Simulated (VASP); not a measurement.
Set up this calculation in VASP 6.6.1, as the native input.

| Item | Value |
| --- | --- |
| Task | single point |
| Functional | PBE |
| Potentials or basis | VASP PAW PBE potentials, release 64 (Si, Te) |
| Cutoff | 500 eV |
| k mesh | 4 × 4 × 4 |
| Occupations | fermi-dirac, width 0.04 eV |
| Spin | no spin polarisation |
| Dipole correction | no |
| Further INCAR settings | ALGO = Normal; EDIFF = 1e-06; NBANDS = 12 |

The structure of SiTe lies in POSCAR:

```
SiTe
1.0
    3.7679526000      0.0000000000      0.0000000000
    0.0000000000      3.7679526000      0.0000000000
    0.0000000000      0.0000000000      3.7679526000
Si Te
1 1
Direct
    0.0000000000      0.0000000000      0.0000000000
    0.5000000000      0.5000000000      0.5000000000
```

These files were run (other wordings do the same):

INCAR

```
PREC = Accurate ; ENCUT = 500
EDIFF = 1E-6 ; ISMEAR = -1
SIGMA = 0.04 ; LREAL = F
LASPH = T ; NELM = 120
ALGO = Normal ; ISIF = 2
LWAVE = F ; LCHARG = T
GGA = PE ; LELF = T
LVHAR = T ; NBANDS = 12
GGA_COMPAT = F
```

KPOINTS

```
regular mesh
0
Gamma
  4 4 4
```

Potentials or basis: VASP PAW PBE potentials, release 64 (Si, Te).

Launch:

```sh
$ cat potpaw_PBE.64/Si/POTCAR potpaw_PBE.64/Te/POTCAR > POTCAR
$ mpirun -np 1 vasp_std > vasp.out
```

It gave:

* Pressure: -6.0 GPa
* Band gap on the k mesh: zero (bands 5 and 6 overlap by 2.20 eV)

Caveat: the k points lie up to 0.42 Å⁻¹ apart, too coarse for converged energies and pressures of a metal; spin-orbit coupling is left out, which moves the levels of the heavy elements.

It took 8 s on 1 thread of Intel(R) Xeon(R) Processor (Emerald Rapids), on a shared host, peak memory 0.15 GiB.
